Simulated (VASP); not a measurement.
**Mg9O8 (a cell with a defect): relaxation of the atoms with PBE**

System: Mg9O8 (a cell with a defect).

```
Mg O
1.0
     0.00000    4.18420    4.18420
     4.18420    0.00000    4.18420
     4.18420    4.18420    0.00000
Mg O
9 8
Direct
  0.00000 0.00000 0.00000
  0.00000 0.00000 0.50000
  0.00000 0.50000 0.00000
  0.00000 0.50000 0.50000
  0.50000 0.00000 0.00000
  0.50000 0.00000 0.50000
  0.50000 0.50000 0.00000
  0.50000 0.50000 0.50000
  0.37756 0.87367 0.87125
  0.25000 0.25000 0.25000
  0.25000 0.25000 0.75000
  0.25000 0.75000 0.25000
  0.25000 0.75000 0.75000
  0.75000 0.25000 0.25000
  0.75000 0.25000 0.75000
  0.75000 0.75000 0.25000
  0.75000 0.75000 0.75000
```

```json
{
 "Program": "VASP 6.6.1",
 "Task": "relaxation of the atoms",
 "Functional": "PBE",
 "Potentials or basis": "VASP PAW PBE potentials, release 64 (Mg, O)",
 "Cutoff": "520 eV",
 "k mesh": "2 × 2 × 2",
 "Occupations": "fermi-dirac, width 0.05 eV",
 "Spin": "no spin polarisation",
 "Dipole correction": "no",
 "Further INCAR settings": "LREAL = Auto; ALGO = Normal; EDIFF = 1e-06; IBRION = 2; EDIFFG = -0.08; NSW = 45"
}
```

```yaml
Energy_gained_by_relaxing: 361.3 meV/atom
Ionic_steps: 9
Pressure_after_relaxing: 48.1 GPa
Largest_force_after_relaxing: 0.070 eV/Å
Band_gap_on_the_k_mesh: zero (bands 33 and 34 overlap by 0.40 eV)
```

Forces on the atoms (eV/Å):
```
Mg  -0.040  0.040  0.041
Mg   0.005 -0.010  0.010
Mg   0.006  0.010 -0.010
Mg  -0.010 -0.006 -0.005
Mg  -0.040 -0.041 -0.040
Mg   0.026  0.025 -0.025
Mg   0.028 -0.028  0.028
Mg  -0.010  0.005  0.006
Mg   0.045  0.010 -0.010
O   -0.006  0.011  0.010
O   -0.016  0.025 -0.025
O   -0.029 -0.033  0.033
O    0.016  0.010  0.006
O   -0.005 -0.010 -0.011
O    0.004 -0.001  0.001
O    0.009 -0.002  0.002
O    0.015 -0.006 -0.010
```

Step by step:
| step | energy change (eV) | largest force (eV/Å) | pressure (GPa) |
| --- | --- | --- | --- |
| 1 | 0.0000 | 10.6945 | 52.38 |
| 2 | -1.8753 | 10.1379 | 60.42 |
| 3 | -5.8022 | 1.1067 | 50.90 |
| 4 | -6.0419 | 0.6276 | 49.18 |
| 5 | -6.0792 | 0.6256 | 48.47 |
| 6 | -6.1268 | 0.3969 | 48.16 |
| 7 | -6.1268 | 0.4040 | 48.15 |
| 8 | -6.1423 | 0.1332 | 48.12 |
| 9 | -6.1428 | 0.0700 | 48.11 |

Final structure:
```xyz
17
Lattice="0.0000 4.1842 4.1842 4.1842 0.0000 4.1842 4.1842 4.1842 0.0000" Properties=species:S:1:pos:R:3 pbc="T T T"
Mg    0.1810    4.0029    4.0030
Mg    2.0981    6.2704    4.1901
Mg    2.0980    4.1901    6.2704
Mg    4.1782    6.2702    6.2701
Mg    0.1810    2.2733    2.2734
Mg    1.9062    3.9984    2.2779
Mg    1.9081    2.2759    4.0004
Mg    4.1782    4.1904    4.1903
Mg    7.3131    5.2281    5.2325
O     2.1573    2.0246    2.0255
O     4.2131    4.1584    2.1179
O     4.2105    2.1166    4.1597
O     6.2482    4.1541    4.1528
O     2.1573    4.2508    4.2517
O     4.1179    6.2115    4.2490
O     4.1169    4.2491    6.2114
O     6.2482    6.3078    6.3065
```

Levels at points of the mesh, in eV from the Fermi level:
```tsv
k point	band 30	band 31	band 32	band 33	band 34	band 35	band 36	band 37	band 38	band 39
(0.00, 0.00, 0.00)	-6.89	-6.89	-6.88	-2.33	-0.07	0.79	0.79	0.79	1.84	1.86
(0.50, 0.00, 0.00)	-7.26	-7.11	-7.11	-0.28	0.00	1.34	1.83	1.86	2.89	2.93
(0.00, 0.50, 0.00)	-7.26	-7.12	-7.12	-0.27	-0.01	1.34	1.82	1.86	2.88	2.93
(0.00, 0.00, 0.50)	-7.26	-7.12	-7.12	-0.27	-0.02	1.34	1.83	1.86	2.86	2.93
(0.50, 0.50, 0.50)	-7.26	-7.11	-7.11	-0.28	0.00	1.34	1.83	1.86	2.89	2.93
(0.50, 0.50, 0.00)	-7.44	-7.44	-7.30	0.32	0.69	1.60	2.04	2.05	3.15	3.51
(0.00, 0.50, 0.50)	-7.44	-7.44	-7.30	0.32	0.69	1.60	2.03	2.07	3.15	3.51
(0.50, 0.00, 0.50)	-7.44	-7.44	-7.30	0.32	0.69	1.60	2.04	2.05	3.15	3.51
```

It took 16 min on 1 thread of Intel(R) Xeon(R) Processor (Emerald Rapids), with other jobs on the host, peak memory 0.34 GiB.

Caveat: the k points lie up to 0.65 Å⁻¹ apart; the relaxation stopped at a loose force limit of 0.08 eV/Å, so its end isn't a converged minimum.
